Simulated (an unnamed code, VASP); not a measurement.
AlN: VASP beside the unnamed code

```
CELL_PARAMETERS angstrom
3.10447 0.00000 0.00000
-1.55223 2.68855 0.00000
0.00000 0.00000 28.00000
ATOMIC_POSITIONS crystal
Al 0.33333 0.66667 0.50000
N 0.66667 0.33333 0.50000
```

Alike in both runs: functional r2SCAN; k mesh 9 × 9 × 1; occupations gaussian, width 0.1 eV; no spin polarisation.

The unnamed code relaxed the structure, and its values are those at the end. VASP's run is a single point on that final structure, the one shown.

```csv
,VASP,unnamed code
version,VASP 6.6.1,unnamed code
potentials or method,"VASP PAW PBE potentials, release 64 (Al, N), cutoff 580 eV","scalar-relativistic, plane waves, PAW"
valence electrons in the cell,8,8
```

The unnamed code gave:

| Item | Value |
| --- | --- |
| gap on the k mesh at the Fermi level (eV) | 3.47 |
| least direct gap on the mesh (eV) | 4.16 |

Question: Estimate VASP's values.

Answer: gap on the k mesh at the Fermi level (eV): 3.47; least direct gap on the mesh (eV): 4.17.

VASP's potentials were made for PBE, not for r2SCAN.

How long it took:

|  | VASP | unnamed code |
| --- | --- | --- |
| wall time | not given | 148 s |
| run on | 1 core | 1 thread |
| processor | AMD EPYC 9R14 (Zen 4) | Arm Neoverse N1 |
| launch command | `mpirun -np 1 vasp_std > vasp.out` | `dft run input.yaml --threads 1 --pin off --max-ram 3072MiB --backend cpu --events-out ev --progress --plain --runs-dir out` |

Each time is that of a single run on a shared host, so it is rough. The unnamed code's time covers its whole relaxation, of 7 steps. The unnamed code was a development build. These times show the scale of the cost.
